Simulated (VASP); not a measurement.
The system is BaSr.

```
CELL_PARAMETERS angstrom
2.50860 -3.46572 0.00000
2.50860 3.46572 0.00000
0.00000 0.00000 6.92083
ATOMIC_POSITIONS crystal
Ba 0.00000 0.00000 0.00000
Sr 0.50000 0.50000 0.50000
```

* Program: VASP 6.6.1
* Task: relaxation of volume and atoms at fixed shape
* Functional: PBEsol
* Potentials or basis: VASP PAW PBE potentials, release 64 (Ba_sv, Sr_sv)
* Cutoff: 600 eV
* k mesh: 5 × 5 × 3
* Occupations: fermi-dirac, width 0.1 eV
* Spin: no spin polarisation

At the start: pressure -0.8 GPa; volume 60.17 Å³/atom.

**Question.** Where does the relaxation end?

**Answer.** Over 3 steps the energy falls by 13.5 meV/atom and the volume is 55.37 Å³/atom (-8.0 %); space group Cmmm (No. 65, to 0.1 Å) before and after.

Step by step:
```csv
step,energy change (eV),largest force (eV/Å),pressure (GPa),volume (Å³)
1,0.0000,0.0000,-0.82,120.34
2,-0.0207,0.0000,-0.42,115.04
3,-0.0270,0.0000,-0.04,110.74
```

Final structure:
```
Ba Sr
1.0
     2.44005   -3.37102    0.00000
     2.44005    3.37102    0.00000
     0.00000    0.00000    6.73171
Ba Sr
1 1
Cartesian
  0.0000 0.0000 0.0000
  2.4401 0.0000 3.3659
```

Caveat: the PAW data sets were made with another functional, which shifts forces and pressure a little.

Time and hardware: the PBEsol cell relaxation behind this (2 atoms in its input) took 61 s of wall time on one MPI rank of virtual AMD Turin. The command was `mpirun -np 1 vasp_std > vasp.out`. The host was shared with other jobs, which can slow a run.
